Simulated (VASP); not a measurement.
# HoSiI4 (C2/m) in VASP: relaxation of cell and atoms with PBE

Aim: the relaxation of cell and atoms of HoSiI4 with PBE.

All numbers are computed with VASP 6.6.1; they aren't measurements. Logs are shortened: lines on timing, memory, paths and dates and some standing lists are left out, and cuts for length are marked.

## (1) The cell of the first run

Symmetry: C2/m, No. 12, monoclinic system. Conventional cell: a = 8.802 Å, b = 6.393 Å, c = 7.689 Å, α = 90.00°, β = 96.97°, γ = 90.00°. Ho (site symmetry 2/m) has 4 I at 2.72 Å and 2 Si at 3.20 Å within 3.6 Å. Si (site symmetry 2/m) has 4 I at 2.72 Å and 2 Ho at 3.20 Å within 3.6 Å. Within 3.6 Å of I (site symmetry -1) lie 2 Ho at 2.72 Å and 2 Si at 2.72 Å and 2 I at 3.20 Å. I (site symmetry 2/m) has 2 I at 3.20 Å and 2 Ho at 3.84 Å within 4.2 Å. I (site symmetry 2/m) has 2 I at 3.20 Å and 2 Si at 3.84 Å within 4.2 Å.

The cell was generated, and may not be a known phase.

## (2) Relaxation of cell and atoms, PBE

Input file INCAR:

```
SYSTEM = HoSiI4
  ALGO = Normal
  EDIFF = 1E-7
  EDIFFG = -0.08
  ENCUT = 500
  GGA = PE
  GGA_COMPAT = .FALSE.
  IBRION = 2
  ISIF = 3
  ISMEAR = 0
  LASPH = .TRUE.
  LCHARG = .FALSE.
  LMAXMIX = 6
  LREAL = .FALSE.
  LWAVE = .FALSE.
  NELM = 200
  NELMIN = 4
  NSW = 36
  PREC = Accurate
  SIGMA = 0.2
```

Input file KPOINTS:

```
k-points
0
G
  3 3 2
  0 0 0
```

Input file POSCAR:

```
HoSiI4
1.0
    4.4010197500     -3.1964226700      0.0000000000
    4.4010197500      3.1964226700      0.0000000000
   -0.9335995200      0.0000000000      7.6322939900
Ho Si I
1 1 4
Direct
    0.5000000000      0.5000000000      0.0000000000
    0.0000000000      0.0000000000      0.0000000000
    0.0000000000      0.5000000000      0.0000000000
    0.5000000000      0.0000000000      0.0000000000
    0.5000000000      0.5000000000      0.5000000000
    0.0000000000      0.0000000000      0.5000000000
```

Potentials or basis: VASP PAW PBE potentials, release 64 (Ho_3, Si, I), 4f in core.

Launch:

```bash
$ cat potpaw_PBE.64/Ho_3/POTCAR potpaw_PBE.64/Si/POTCAR potpaw_PBE.64/I/POTCAR > POTCAR
$ mpirun -np 1 vasp_std > vasp.out
```

OUTCAR:

```text
SYSTEM = HoSiI4
   EDIFF = 1E-7
   EDIFFG = -0.08
   ENCUT = 500
   GGA = PE
   IBRION = 2
   ISIF = 3
   ISMEAR = 0
   LASPH = .TRUE.
   LREAL = .FALSE.
   NELM = 200
   NELMIN = 4
   NSW = 36
   PREC = Accurate

 ion  position               nearest neighbor table
   1  0.500  0.500  0.000-   3 2.72   4 2.72   4 2.72   3 2.72   2 3.20   2 3.20
   2  0.000  0.000  0.000-   3 2.72   4 2.72   3 2.72   4 2.72   1 3.20   1 3.20
   3  0.000  0.500  0.000-   1 2.72   2 2.72   2 2.72   1 2.72   4 3.20   4 3.20
   4  0.500  0.000  0.000-   1 2.72   2 2.72   1 2.72   2 2.72   3 3.20   3 3.20
   5  0.500  0.500  0.500-   6 3.20   6 3.20
   6  0.000  0.000  0.500-   5 3.20   5 3.20

  LATTYP: Found a base centered monoclinic cell.
 ALAT       =     8.8020395000
 B/A-ratio  =     0.7262913714
 C/A-ratio  =     0.8735682209
 COS(beta)  =    -0.1214172745

  Lattice vectors:

 A1 = (   4.4010197500,  -3.1964226700,   0.0000000000)
 A2 = (   4.4010197500,   3.1964226700,   0.0000000000)
 A3 = (  -0.9335995200,   0.0000000000,   7.6322939900)

Analysis of symmetry for initial positions (statically):
=====================================================================
 Subroutine PRICEL returns:
 Original cell was already a primitive cell.

 Routine SETGRP: Setting up the symmetry group for a
 base centered monoclinic supercell.

 Subroutine GETGRP returns: Found  4 space group operations
 (whereof  4 operations were pure point group operations)
 out of a pool of  4 trial point group operations.

The static configuration has the point symmetry C_2h.

Analysis of symmetry for dynamics (positions and initial velocities):
=====================================================================
 Subroutine PRICEL returns:
 Original cell was already a primitive cell.

 Routine SETGRP: Setting up the symmetry group for a
 base centered monoclinic supercell.

 Subroutine GETGRP returns: Found  4 space group operations
 (whereof  4 operations were pure point group operations)
 out of a pool of  4 trial point group operations.

The dynamic configuration has the point symmetry C_2h.

 Subroutine INISYM returns: Found  4 space group operations
 (whereof  4 operations are pure point group operations),
 and found     1 'primitive' translations

----------------------------------------------------------------------------------------

                                     Primitive cell

  volume of cell :     214.7349

  direct lattice vectors                    reciprocal lattice vectors
     4.401019750 -3.196422670  0.000000000     0.113610033 -0.156424870  0.013897037
     4.401019750  3.196422670  0.000000000     0.113610033  0.156424870  0.013897037
    -0.933599520  0.000000000  7.632293990     0.000000000  0.000000000  0.131022207

  length of vectors
     5.439309949  5.439309949  7.689181986     0.193827519  0.193827519  0.131022207

  position of ions in fractional coordinates (direct lattice)
     0.500000000  0.500000000  0.000000000
     0.000000000  0.000000000  0.000000000
     0.000000000  0.500000000  0.000000000
     0.500000000  0.000000000  0.000000000
     0.500000000  0.500000000  0.500000000
     0.000000000  0.000000000  0.500000000

  ion indices of the primitive-cell ions
   primitive index   ion index
                 1           1
                 2           2
                 3           3
                 4           4
                 5           5
                 6           6

----------------------------------------------------------------------------------------

 KPOINTS: k-points

Automatic generation of k-mesh.
 Grid dimensions read from file:
 generate k-points for:    3    3    2

 Generating k-lattice:

  Cartesian coordinates                     Fractional coordinates (reciprocal lattice)
     0.037870011 -0.052141623  0.004632346     0.333333333  0.000000000  0.000000000
     0.037870011  0.052141623  0.004632346     0.000000000  0.333333333  0.000000000
     0.000000000  0.000000000  0.065511103     0.000000000  0.000000000  0.500000000

  Length of vectors
     0.064609173  0.064609173  0.065511103

  Shift w.r.t. Gamma in fractional coordinates (k-lattice)
     0.000000000  0.000000000  0.000000000

 Subroutine IBZKPT returns following result:
 ===========================================

 Found      8 irreducible k-points:

 Following reciprocal coordinates:
            Coordinates               Weight
  0.000000  0.000000  0.000000      1.000000
  0.333333 -0.000000  0.000000      4.000000
  0.333333  0.333333  0.000000      2.000000
 -0.333333  0.333333  0.000000      2.000000
  0.000000  0.000000  0.500000      1.000000
  0.333333 -0.000000  0.500000      4.000000
  0.333333  0.333333  0.500000      2.000000
 -0.333333  0.333333  0.500000      2.000000
   k-points           NKPTS =      8   k-points in BZ     NKDIM =      8   number of bands    NBANDS=     24
   number of dos      NEDOS =    301   number of ions     NIONS =      6
   total plane-waves  NPLWV =  89600
   dimension x,y,z NGX =    40 NGY =   40 NGZ =   56
   dimension x,y,z NGXF=    80 NGYF=   80 NGZF=  112
   ions per type =               1   1   4
   NGX,Y,Z   is equivalent  to a cutoff of  12.23, 12.23, 12.11 a.u.
   NGXF,Y,Z  is equivalent  to a cutoff of  24.45, 24.45, 24.22 a.u.
 SYSTEM =  HoSiI4
   PREC   = accura    normal or accurate (medium, high low for compatibility)
   ISTART =      0    job   : 0-new  1-cont  2-samecut
   ICHARG =      2    charge: 1-file 2-atom 10-const
   ISPIN  =      1    spin polarized calculation?
   LNONCOLLINEAR =      F non collinear calculations
   LSORBIT =      F    spin-orbit coupling
   LASPH  =      T    aspherical Exc in radial PAW
   ENCUT  =  500.0 eV  36.75 Ry    6.06 a.u.   9.92  9.92 14.02*2*pi/ulx,y,z
   NELM   =    200;   NELMIN=  4; NELMDL= -5     # of ELM steps
   EDIFF  = 0.1E-06   stopping-criterion for ELM
   LREAL  =      F    real-space projection
   EDIFFG = -.8E-01   stopping-criterion for IOM
   NSW    =     36    number of steps for IOM
   IBRION =      2    ionic relax: 0-MD 1-quasi-New 2-CG
   NFREE  =      1    steps in history (QN), initial steepest desc. (CG)
   ISIF   =      3    stress and relaxation
   ISYM   =      2    0-nonsym 1-usesym 2-fastsym
   POTIM  = 0.5000    time-step for ionic-motion
   TEBEG  =    0.0;   TEEND  =   0.0 temperature during run
   PSTRESS=    0.0 pullay stress
   NELECT =      41.0000    total number of electrons
   NUPDOWN=      -1.0000    fix difference up-down
   EMIN   =  10.00;   EMAX   =-10.00  energy-range for DOS
   EFERMI =   0.00;   METHOD = LEGACY
   ISMEAR =     0;   SIGMA  =   0.20  broadening in eV -4-tet -1-fermi 0-gaus
   EFERMI_NEDOS =   21; number of points for ismear=-14 and -15
   IALGO  =     38    algorithm
   IMIX   =      4    mixing-type and parameters
     AMIX     =   0.40;   BMIX     =  1.00
     AMIX_MAG =   1.60;   BMIX_MAG =  1.00
  volume/ion in A,a.u.               =      35.79       241.52
  Fermi-wavevector in a.u.,A,eV,Ry     =   0.942689  1.781424 12.090996  0.888663
  Thomas-Fermi vector in A             =   2.070323
   LORBIT       =      0    0 simple, 1 ext, 2 COOP (PROOUT), +10 PAW based schemes
   GGA     = PE    functional components
   LHFCALC =     F    Hartree Fock is set to
   AEXX    =    0.0000 exact exchange contribution
   IVDW    =     0    specifies the selected vdW correction
   LEPSILON=     F    determine dielectric tensor
   LRPA    =     F    only Hartree local field effects (RPA)
 conjugate gradient relaxation of ions
 non-spin polarized calculation
 Gauss-broadening in eV      SIGMA  =   0.20
  energy-cutoff  :      500.00
  volume of cell :      214.73
 maximum number of plane-waves:      5476
   NGX = 19   NGY = 19   NGZ = 29

--------------------------------------- Ionic step        1  -------------------------------------------

 number of electron      40.9999997 magnetization

 Free energy of the ion-electron system (eV)
  ---------------------------------------------------
  ext. energy  EPLUGINS =         0.00000000
  ---------------------------------------------------
  free energy    TOTEN  =       -13.94450984 eV

  energy without entropy =      -13.80417765  energy(sigma->0) =      -13.87434375

------------------------ aborting loop because EDIFF is reached ----------------------------------------

  FORCE on cell =-STRESS in cart. coord.  units (eV):
  Direction    XX          YY          ZZ          XY          YZ          ZX
  --------------------------------------------------------------------------------------
  -------------------------------------------------------------------------------------
  Total       18.4500669     22.3667238     -7.9453077      0.0000000      0.0000000      1.0213996
  in kB      137.6594156    166.8823284    -59.2814337      0.0000000      0.0000000      7.6208546
  external PRESSURE =      81.7534368 kB  Pullay stress =       0.0000000 kB
[... 101 lines left out ...]
  FREE ENERGIE OF THE ION-ELECTRON SYSTEM (eV)
  ---------------------------------------------------
  free  energy   TOTEN  =       -16.6653517595 eV

  energy  without entropy=      -16.4989506289  energy(sigma->0) =      -16.58215119

 E-fermi :   6.4768     XC(G=0):  -9.2285

 val. band max:        6.3984334033   @ k =   0.0000   0.0000   0.0000
 cond. band min:       6.5028704605   @ k =   0.0000   0.0000   0.5000
 fundamental gap:      0.1044370572
 Fermi energy:         6.4768003048

 k-point     1 :       0.0000    0.0000    0.0000
  band No.  band energies     occupation
      1     -19.4445      2.00000
      2     -18.0273      2.00000
      3     -17.9968      2.00000
      4     -10.0825      2.00000
      5      -8.7870      2.00000
      6      -7.1220      2.00000
[... 205 lines left out ...]
     23       8.4498      0.00000
     24       8.7039      0.00000

[... ionic steps 4 to 14 ...]

--------------------------------------- Ionic step       15  -------------------------------------------

 number of electron      41.0000009 magnetization

------------------------ aborting loop because EDIFF is reached ----------------------------------------

  FORCE on cell =-STRESS in cart. coord.  units (eV):
  Direction    XX          YY          ZZ          XY          YZ          ZX
  --------------------------------------------------------------------------------------
  -------------------------------------------------------------------------------------
  Total       -0.5381873      0.7918454     -0.6418905      0.0000000      0.0000000     -0.9538233
  in kB       -3.8626194      5.6831466     -4.6069068      0.0000000      0.0000000     -6.8456762
  external PRESSURE =      -0.9287932 kB  Pullay stress =       0.0000000 kB
[... 65 lines left out ...]
  energy  without entropy=      -18.3194533961  energy(sigma->0) =      -18.37240097

--------------------------------------- Ionic step       17  -------------------------------------------

 number of electron      41.0000006 magnetization

 Free energy of the ion-electron system (eV)
  ---------------------------------------------------
  ext. energy  EPLUGINS =         0.00000000
  ---------------------------------------------------
  free energy    TOTEN  =       -18.46144215 eV

  energy without entropy =      -18.35912443  energy(sigma->0) =      -18.41028329

 E-fermi :   4.4215     XC(G=0):  -8.3690

 val. band max:        4.4204753803   @ k =   0.3333   0.3333   0.5000
 cond. band min:       4.4225900898   @ k =   0.0000   0.0000   0.0000
 fundamental gap:      0.0021147094
 Fermi energy:         4.4214994385

 k-point     1 :       0.0000    0.0000    0.0000
  band No.  band energies     occupation
      1     -21.6732      2.00000
      2     -21.6708      2.00000
      3     -21.5945      2.00000
      4     -10.3451      2.00000
      5      -9.8402      2.00000
      6      -8.9784      2.00000
[... 238 lines left out ...]
  FREE ENERGIE OF THE ION-ELECTRON SYSTEM (eV)
  ---------------------------------------------------
  free  energy   TOTEN  =       -18.4614421495 eV

  energy  without entropy=      -18.3591244268  energy(sigma->0) =      -18.41028329

 reached required accuracy - stopping structural energy minimisation
```

Run time: 11 min. Hardware: 1 thread of Intel Xeon Platinum 8259CL at 2.50GHz (Skylake/Cascade Lake), shared host; peak memory 0.32 GiB.

Results:

- Free energy: -18.4614 eV
- Relaxed volume: 37.19 Å³/atom
- Relaxed cell: a = 6.114 Å, b = 6.114 Å, c = 5.981 Å, α = 88.47°, β = 88.47°, γ = 87.19°
- Space group after relaxing (to 0.1 Å): C2/m (No. 12)
- Pressure after relaxing: -0.1 GPa
- Band gap on the k mesh: zero (an odd number of electrons rules out a gap without spin polarisation)

Stress tensor (GPa, compression positive):
```
-0.24  0.00 -0.34
 0.00  0.20  0.00
-0.34  0.00 -0.30
```

Final structure:
```
Ho Si I
1.0
     4.40339   -4.21583    0.46637
     4.40339    4.21583    0.46637
    -0.41016    0.00000    5.96698
Ho Si I
1 1 4
Cartesian
  4.4034 0.0000 0.4664
  4.4034 -4.2158 0.4664
  2.2017 2.1079 0.2332
  2.2017 -2.1079 0.2332
  4.1983 0.0000 3.4499
  -0.2051 0.0000 2.9835
```

Caveat: the k points lie up to 0.53 Å⁻¹ apart in the final cell, too coarse for converged energies and pressures of a metal; a cell axis changed by over 15 % at a fixed basis, so the end point is rough; spin-orbit coupling is left out, which moves the levels of the heavy elements; the 4f electrons are frozen in the core, so they carry no moment and show no levels; an odd number of electrons without spin polarisation forces a metal; a magnetic or distorted state may lie lower; the run has no spin polarisation.
